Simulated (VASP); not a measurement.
# InSb in VASP: further runs, part 2 of 2

VASP 6.6.1.

**3. Single point, PBE+D3(BJ)**

This run uses another cell than the first one.

Input file INCAR:

```
PREC     = Accurate       # precision mode
ENCUT    = 400            # plane-wave cutoff, eV
EDIFF    = 1E-6           # SCF threshold, eV
ISMEAR   = 0              # smearing method
SIGMA    = 0.02           # smearing width, eV
LREAL    = False          # projectors in reciprocal space
LASPH    = True           # aspherical terms in the spheres
NELM     = 120            # most SCF steps
ALGO     = Normal         # electronic algorithm
ISIF     = 2              # what is computed and relaxed
LWAVE    = False          # write WAVECAR
LCHARG   = True           # write CHGCAR
LDIPOL   = True         
IDIPOL   = 3            
DIPOL    = 0.5 0.5 0.500
GGA      = PE             # functional
IVDW     = 12             # dispersion correction
LELF     = True           # ELF
LVHAR    = True         
LVACPOTAV= True         
NBANDS   = 16             # bands
GGA_COMPAT= False        
NELMDL   = -8
```

Input file KPOINTS:

```
regular mesh
0
Gamma
  9 9 1
```

Input file POSCAR:

```
InSb
1.0
    4.4300000000      0.0000000000      0.0000000000
   -2.2150000000      3.8364925388      0.0000000000
    0.0000000000      0.0000000000     28.0000000000
In Sb
1 1
Direct
    0.3333333333      0.6666666667      0.5177857143
    0.6666666667      0.3333333333      0.4822142857
```

Potentials or basis: VASP PAW PBE potentials, release 64 (In_d, Sb).

On the command line:

```console
> cat potpaw_PBE.64/In_d/POTCAR potpaw_PBE.64/Sb/POTCAR > POTCAR
> mpirun -np 1 vasp_std > vasp.out
```

OUTCAR:

```text
PREC = Accurate
   ENCUT = 400
   EDIFF = 1E-6
   ISMEAR = 0
   LREAL = False
   LASPH = True
   NELM = 120
   ISIF = 2
   GGA = PE
   IVDW = 12
   NELMDL = -8
 IVDW          = 12

 ion  position               nearest neighbor table
   1  0.333  0.667  0.518-   2 2.74   2 2.74   2 2.74
   2  0.667  0.333  0.482-   1 2.74   1 2.74   1 2.74

  LATTYP: Found a hexagonal cell.
 ALAT       =     4.4300000000
 C/A-ratio  =     6.3205417607

  Lattice vectors:

 A1 = (   4.4300000000,   0.0000000000,   0.0000000000)
 A2 = (  -2.2150000000,   3.8364925388,   0.0000000000)
[... 408 lines left out ...]

  FORCE on cell =-STRESS in cart. coord.  units (eV):
  Direction    XX          YY          ZZ          XY          YZ          ZX
  --------------------------------------------------------------------------------------
  -------------------------------------------------------------------------------------
  Total       1.95137     1.95137    -0.22111     0.00000     0.00000     0.00000
  in kB       6.56983     6.56983    -0.74443     0.00000     0.00000     0.00000
  external pressure =        4.13 kB  Pullay stress =        0.00 kB

 VOLUME and BASIS-vectors are now :
 -----------------------------------------------------------------------------
  energy-cutoff  :      400.00
  volume of cell :      475.88
      direct lattice vectors                 reciprocal lattice vectors
     4.430000000  0.000000000  0.000000000     0.225733634  0.130327375  0.000000000
    -2.215000000  3.836492539  0.000000000     0.000000000  0.260654749  0.000000000
     0.000000000  0.000000000 28.000000000     0.000000000  0.000000000  0.035714286

 POSITION                                       TOTAL-FORCE (eV/Angst)
 -----------------------------------------------------------------------------------
     -0.00000      2.55766     14.49800         0.000000     -0.000000     -0.204019
      2.21500      1.27883     13.50200        -0.000000      0.000000      0.204019
 -----------------------------------------------------------------------------------
    total drift:                                0.000000      0.000000     -0.001558

  FREE ENERGIE OF THE ION-ELECTRON SYSTEM (eV)
  ---------------------------------------------------
  free  energy   TOTEN  =        -6.3592262627 eV

  energy  without entropy=       -6.3592262627  energy(sigma->0) =       -6.35922626

 vacuum level on the upper side and lower side of the slab         0.845         1.753
```

OSZICAR:

```text
N       E                     dE             d eps       ncg     rms          rms(c)
DAV:   1     0.907540042905E+02    0.90754E+02   -0.55726E+03   472   0.598E+02
DAV:   2    -0.511022533990E-01   -0.90805E+02   -0.89330E+02   464   0.192E+02
DAV:   3    -0.617290847090E+01   -0.61218E+01   -0.61056E+01   520   0.570E+01
[... 18 lines left out ...]
DAV:  22    -0.604431637871E+01   -0.35099E-04   -0.18136E-06   384   0.464E-03    0.102E-03
DAV:  23    -0.604433071800E+01   -0.14339E-04   -0.54627E-07   408   0.232E-03    0.433E-04
DAV:  24    -0.604433477629E+01   -0.40583E-05   -0.74964E-08   376   0.997E-04    0.514E-04
DAV:  25    -0.604433719307E+01   -0.24168E-05   -0.39596E-08   384   0.743E-04    0.104E-04
DAV:  26    -0.604433775697E+01   -0.56390E-06   -0.71334E-09   400   0.414E-04
   1 F= -.63592263E+01 E0= -.63592263E+01  d E =-.101195E-15
```

stdout:

```text
POSCAR found type information on POSCAR InSb
 POSCAR found :  2 types and       2 ions
 scaLAPACK will be used
 LDA part: xc-table for (Slater+PW92), standard interpolation
 POSCAR, INCAR and KPOINTS ok, starting setup
 FFT: planning ... GRIDC
 FFT: planning ... GRID_SOFT
 FFT: planning ... GRID
 WAVECAR not read
 entering main loop
 -----------------------------------------------------------------------------
|                                                                             |
|           W    W    AA    RRRRR   N    N  II  N    N   GGGG   !!!           |
|           W    W   A  A   R    R  NN   N  II  NN   N  G    G  !!!           |
|           W    W  A    A  R    R  N N  N  II  N N  N  G       !!!           |
|           W WW W  AAAAAA  RRRRR   N  N N  II  N  N N  G  GGG   !            |
|           WW  WW  A    A  R   R   N   NN  II  N   NN  G    G                |
|           W    W  A    A  R    R  N    N  II  N    N   GGGG   !!!           |
|                                                                             |
|     Did not find any points to average over, which means that no vacuum     |
|     field-free region was found. Please increase the size of  your cell     |
|     in the dimension of the dipole correction to obtain accurate            |
|     workfunction values.                                                    |
|                                                                             |
 -----------------------------------------------------------------------------
```

Wall time 3.6 min (1 thread of Intel Xeon 8481C, shared host); peak memory 0.42 GiB.

Results:

| Quantity | Value |
| --- | --- |
| Free energy | -6.3592 eV |
| Largest force | 0.204 eV/Å |
| Band gap on the k mesh | 0.53 eV (least direct gap 1.11 eV) |
| Dispersion energy per atom | -0.157 eV |

Forces in eV/Å, atoms in the order of the input:
```
In   0.000  0.000 -0.204
Sb   0.000  0.000  0.204
```

Caveat: semilocal functionals underestimate gaps, and a narrow one can read as zero; spin-orbit coupling is left out, which moves the levels of the heavy elements.

**4. Single point, PBE+D3(BJ)**

This run uses another cell than the first one.

Input file INCAR:

```
PREC     = Accurate       # precision mode
ENCUT    = 400            # plane-wave cutoff, eV
EDIFF    = 1E-6           # SCF threshold, eV
ISMEAR   = 0              # smearing method
SIGMA    = 0.02           # smearing width, eV
LREAL    = F              # projectors in reciprocal space
LASPH    = T              # aspherical terms in the spheres
NELM     = 120            # most SCF steps
ALGO     = Normal         # electronic algorithm
ISIF     = 2              # what is computed and relaxed
LWAVE    = F              # write WAVECAR
LCHARG   = F              # write CHGCAR
LDIPOL   = T            
IDIPOL   = 3            
DIPOL    = 0.5 0.5 0.500
GGA      = PE             # functional
IVDW     = 12             # dispersion correction
NBANDS   = 16             # bands
GGA_COMPAT= F            
NELMDL   = -8
```

KPOINTS is that of step 3.

Input file POSCAR:

```
InSb
1.0
    4.6540000000      0.0000000000      0.0000000000
   -2.3270000000      4.0304822292      0.0000000000
    0.0000000000      0.0000000000     28.0000000000
In Sb
1 1
Direct
    0.3333333333      0.6666666667      0.5088928571
    0.6666666667      0.3333333333      0.4911071429
```

On the command line:

```console
> cat potpaw_PBE.64/In_d/POTCAR potpaw_PBE.64/Sb/POTCAR > POTCAR
> mpirun -np 1 vasp_std > vasp.out
```

Run time: 3 min. Hardware: 1 thread of Intel Xeon 8481C, shared host; peak memory 0.42 GiB.

It converged, with:

- Free energy: -6.4062 eV
- Largest force: 0.430 eV/Å
- Band gap on the k mesh: 0.14 eV (least direct gap 0.50 eV)
- Dispersion energy per atom: -0.141 eV

Forces on the atoms (eV/Å):
```
In   0.000  0.000  0.430
Sb   0.000  0.000 -0.430
```

Levels at points of the mesh, in eV from the valence-band top:
| k point | band 5 | band 6 | band 7 | band 8 | band 9 | band 10 | band 11 | band 12 | band 13 | band 14 |
| --- | --- | --- | --- | --- | --- | --- | --- | --- | --- | --- |
| (0.00, 0.00, 0.00) | -14.37 | -9.58 | -1.98 | -0.36 | -0.36 | 0.14 | 3.30 | 3.93 | 3.93 | 4.60 |

Caveat: semilocal functionals underestimate gaps, and a narrow one can read as zero; spin-orbit coupling is left out, which moves the levels of the heavy elements.

**5. Summary**

```tsv
cell	gap on the mesh (eV)	largest force (eV/Å)
a = 4.878, b = 4.878, c = 28.000 Å, angles 90.0, 90.0, 120.0°, 2 atoms, atomic positions A	none	0.21
a = 4.430, b = 4.430, c = 28.000 Å, angles 90.0, 90.0, 120.0°, 2 atoms, atomic positions B	0.53	0.20
a = 4.654, b = 4.654, c = 28.000 Å, angles 90.0, 90.0, 120.0°, 2 atoms, atomic positions C	0.14	0.43
```

Alike in all rows: task single point; level PBE+D3(BJ); potentials or basis VASP PAW PBE potentials, release 64 (In_d, Sb); no spin polarisation; k mesh 9 × 9 × 1; cutoff (eV) 400; smearing gaussian 0.02 eV.

Caveats: spin-orbit coupling is left out, which moves the levels of the heavy elements; semilocal functionals underestimate gaps, and a narrow one can read as zero (at least some runs).

Absolute energies hang on the potentials; compare differences alone.
